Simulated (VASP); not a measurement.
# MnO (rocksalt type) in VASP: further runs, part 2 of 2

VASP 6.6.1. The steps go on from the part before.

## (4) Electric field gradients, PBE, collinear spin, ferromagnetic start (atom 2 (O) moved by [0.0, 0.0, 0.03] A)

The input, INCAR:

```
SYSTEM = MnO
PREC     = Accurate       ! precision mode
ENCUT    = 520            ! plane-wave cutoff, eV
EDIFF    = 1E-8           ! SCF threshold, eV
ISMEAR   = -1             ! smearing method
SIGMA    = 0.05           ! smearing width, eV
LREAL    = .False.        ! projectors in reciprocal space
LASPH    = .True.         ! aspherical terms in the spheres
NELM     = 150            ! most SCF steps
ALGO     = Normal         ! electronic algorithm
ISIF     = 2              ! what is computed and relaxed
LWAVE    = .False.        ! write WAVECAR
LCHARG   = .False.        ! write CHGCAR
ISPIN    = 2              ! spin polarisation
MAGMOM   = 4 0            ! initial moments
LORBIT   = 11             ! projections on sites
LMAXMIX  = 4              ! l up to which the mixer works
GGA      = PE             ! functional
LEFG     = .True.       
NBANDS   = 20             ! bands
```

The input, KPOINTS:

```
regular mesh
0
Gamma
  13 13 13
  0 0 0
```

The input, POSCAR:

```
MnO
1.0
    0.0000000000      2.2197066550      2.2197066550
    2.2197066550      0.0000000000      2.2197066550
    2.2197066550      2.2197066550      0.0000000000
Mn O
1 1
Direct
    0.0000000000      0.0000000000      0.0000000000
    0.5067576497      0.5067576497      0.4932423503
```

Potentials or basis: VASP PAW PBE potentials, release 64 (Mn_pv, O).

Launch:

```bash
> cat potpaw_PBE.64/Mn_pv/POTCAR potpaw_PBE.64/O/POTCAR > POTCAR
> mpirun -np 1 vasp_std > vasp.out
```

OUTCAR:

```text
SYSTEM = MnO
   PREC = Accurate
   ENCUT = 520
   EDIFF = 1E-8
   ISMEAR = -1
   LREAL = .False.
   LASPH = .True.
   NELM = 150
   ISIF = 2
   ISPIN = 2
   LORBIT = 11
   GGA = PE

 ion  position               nearest neighbor table
   1  0.000  0.000  0.000-   2 2.19   2 2.22   2 2.22   2 2.22   2 2.22   2 2.25
   2  0.507  0.507  0.493-   1 2.19   1 2.22   1 2.22   1 2.22   1 2.22   1 2.25

  LATTYP: Found a face centered cubic cell.
 ALAT       =     4.4394133100

  Lattice vectors:

 A1 = (   0.0000000000,   2.2197066550,   2.2197066550)
 A2 = (   2.2197066550,   0.0000000000,   2.2197066550)
 A3 = (   2.2197066550,   2.2197066550,   0.0000000000)

Analysis of symmetry for initial positions (statically):
=====================================================================
 Subroutine PRICEL returns:
 Original cell was already a primitive cell.

 Routine SETGRP: Setting up the symmetry group for a
 face centered cubic supercell.

 Subroutine GETGRP returns: Found  8 space group operations
 (whereof  8 operations were pure point group operations)
 out of a pool of 48 trial point group operations.

The static configuration has the point symmetry C_4v.

Analysis of symmetry for dynamics (positions and initial velocities):
=====================================================================
 Subroutine PRICEL returns:
 Original cell was already a primitive cell.

 Routine SETGRP: Setting up the symmetry group for a
 face centered cubic supercell.

 Subroutine GETGRP returns: Found  8 space group operations
 (whereof  8 operations were pure point group operations)
 out of a pool of 48 trial point group operations.

The dynamic configuration has the point symmetry C_4v.

Analysis of structural, dynamic, and magnetic symmetry:
=====================================================================
 Subroutine PRICEL returns:
 Original cell was already a primitive cell.

 Routine SETGRP: Setting up the symmetry group for a
 face centered cubic supercell.

 Subroutine GETGRP returns: Found  8 space group operations
 (whereof  8 operations were pure point group operations)
 out of a pool of 48 trial point group operations.

The overall configuration has the point symmetry C_4v.

 Subroutine INISYM returns: Found  8 space group operations
 (whereof  8 operations are pure point group operations),
 and found     1 'primitive' translations

----------------------------------------------------------------------------------------

                                     Primitive cell

  volume of cell :      21.8734

  direct lattice vectors                    reciprocal lattice vectors
     0.000000000  2.219706655  2.219706655    -0.225254990  0.225254990  0.225254990
     2.219706655  0.000000000  2.219706655     0.225254990 -0.225254990  0.225254990
     2.219706655  2.219706655  0.000000000     0.225254990  0.225254990 -0.225254990

  length of vectors
     3.139139256  3.139139256  3.139139256     0.390153087  0.390153087  0.390153087

  position of ions in fractional coordinates (direct lattice)
     0.000000000  0.000000000  0.000000000
     0.506757650  0.506757650  0.493242350
[... 102 lines left out ...]
   GGA     = PE    functional components
   LHFCALC =     F    Hartree Fock is set to
   AEXX    =    0.0000 exact exchange contribution
   IVDW    =     0    specifies the selected vdW correction
   LEPSILON=     F    determine dielectric tensor
   LRPA    =     F    only Hartree local field effects (RPA)
 spin polarized calculation
  energy-cutoff  :      520.00
  volume of cell :       21.87
 maximum number of plane-waves:       609
   NGX = 11   NGY = 11   NGZ = 11

 number of electron      18.9999993 magnetization       4.7451021

 Free energy of the ion-electron system (eV)
  ---------------------------------------------------
  ext. energy  EPLUGINS =         0.00000000
  ---------------------------------------------------
  free energy    TOTEN  =       -16.40382088 eV

  energy without entropy =      -16.39507406  energy(sigma->0) =      -16.39944747

 E-fermi :   7.5857     XC(G=0): -11.8893

 val. band max:        7.5693957547   @ k =   0.0000   0.2308   0.2308
 cond. band min:       7.6004511354   @ k =   0.0000   0.4615   0.0769
 fundamental gap:      0.0310553807
 Fermi energy:         7.5857163958

 spin component 1

 k-point     1 :       0.0000    0.0000    0.0000
  band No.  band energies     occupation
      1     -42.7771      1.00000
      2     -42.7769      1.00000
      3     -42.7769      1.00000
      4     -12.7194      1.00000
      5       3.7902      1.00000
      6       3.7971      1.00000
[... 541 lines left out ...]
     19      28.6594      0.00000
     20      31.6567      0.00000

 [... further k-points ...]

 spin component 2

 k-point     1 :       0.0000    0.0000    0.0000
  band No.  band energies     occupation
      1     -38.1330      1.00000
      2     -38.1326      1.00000
      3     -38.1326      1.00000
      4     -12.2829      1.00000
      5       4.1934      1.00000
      6       4.1983      1.00000
[... 541 lines left out ...]
     19      30.0423      0.00000
     20      32.5802      0.00000

 [... further k-points ...]
[... 5 lines left out ...]
  --------------------------------------------------------------------------------------
  -------------------------------------------------------------------------------------
  Total        0.0348731      0.0348731      0.0575809      0.0000000      0.0000000      0.0000000
  in kB        2.5543703      2.5543703      4.2176695      0.0000000      0.0000000      0.0000000
  external PRESSURE =       3.1088034 kB  Pullay stress =       0.0000000 kB

 VOLUME and BASIS-vectors are now :
 -----------------------------------------------------------------------------
  energy-cutoff  :      520.00
  volume of cell :       21.87
      direct lattice vectors                 reciprocal lattice vectors
     0.000000000  2.219706655  2.219706655    -0.225254990  0.225254990  0.225254990
     2.219706655  0.000000000  2.219706655     0.225254990 -0.225254990  0.225254990
     2.219706655  2.219706655  0.000000000     0.225254990  0.225254990 -0.225254990

 POSITION                                       TOTAL-FORCE (eV/Angst)
 -----------------------------------------------------------------------------------
      0.00000      0.00000      0.00000         0.000000      0.000000      0.116779
      2.21971      2.21971      2.24971         0.000000      0.000000     -0.116779
 -----------------------------------------------------------------------------------
    total drift:                                0.000001      0.000001     -0.000037

  FREE ENERGIE OF THE ION-ELECTRON SYSTEM (eV)
  ---------------------------------------------------
  free  energy   TOTEN  =       -16.4038208761 eV

  energy  without entropy=      -16.3950740562  energy(sigma->0) =      -16.39944747

 Electric field gradients (V/A^2)
---------------------------------------------------------------------
 ion       V_xx      V_yy      V_zz      V_xy      V_xz      V_yz
---------------------------------------------------------------------
   1       0.151     0.151    -0.303     0.004     0.004     0.004
   2       0.032     0.032    -0.064     0.002     0.002     0.002
---------------------------------------------------------------------

 Electric field gradients after diagonalization (V/A^2)
 (convention: |V_zz| > |V_xx| > |V_yy|)
----------------------------------------------------------------------
 ion       V_xx      V_yy      V_zz     asymmetry (V_yy - V_xx)/ V_zz
----------------------------------------------------------------------
   1       0.155     0.148    -0.303       0.024
   2       0.034     0.030    -0.064       0.064
----------------------------------------------------------------------

           NMR quadrupolar parameters

 Cq : quadrupolar parameter    Cq=e*Q*V_zz/h
 eta: asymmetry parameters     (V_yy - V_xx)/ V_zz
 Q  : nuclear electric quadrupole moment in mb (millibarn)
----------------------------------------------------------------------
 ion       Cq(MHz)       eta       Q (mb)
----------------------------------------------------------------------
   1      -0.001       0.024       1.000
   2      -0.000       0.064       1.000
----------------------------------------------------------------------

 total charge

# of ion       s       p       d       tot
------------------------------------------
    1        0.204   6.177   4.978  11.359
    2        1.561   3.415   0.000   4.977
--------------------------------------------------
tot          1.765   9.593   4.978  16.336

 magnetization (x)

# of ion       s       p       d       tot
------------------------------------------
    1        0.034   0.026   4.252   4.312
    2        0.030   0.169   0.000   0.199
--------------------------------------------------
tot          0.065   0.194   4.252   4.511
```

Wall time 75 s (1 thread of Intel Xeon Platinum 8488C (Sapphire Rapids), shared host); peak memory 0.24 GiB.

Results:

```
Free energy                                           : -16.4038 eV
Pressure                                              : 0.3 GPa
Largest force                                         : 0.117 eV/Å
Net moment                                            : 4.75 μB per cell
Site moments                                          : Mn +4.31; O +0.20 μB
Largest electric field gradient by atom               : Mn -0.3; O -0.1 V/Å²
Valence electrons inside the program's atomic spheres : Mn 11.36; O 4.98
```

Forces in eV/Å, atoms in the order of the input:
```
Mn   0.000  0.000  0.117
O    0.000  0.000 -0.117
```

Stress tensor (GPa, compression positive):
```
0.26 0.00 0.00
0.00 0.26 0.00
0.00 0.00 0.42
```

Electric field gradients, principal values (V/Å²):
| atom | least | middle | greatest (by size) |
| --- | --- | --- | --- |
| 1 Mn | 0.148 | 0.155 | -0.303 |
| 2 O | 0.030 | 0.034 | -0.064 |

Caveat: the cell differs from its parent crystal (atom 2 (O) moved by [0.0, 0.0, 0.03] A); without QUAD_EFG the Cq values of the log hold for a quadrupole moment of 1 mb, not for the nuclei; a cell with one magnetic atom can't hold antiferromagnetic order, which such compounds often take; semilocal functionals often make such compounds metallic where correlation or magnetic order opens a gap, which also shifts bond lengths.
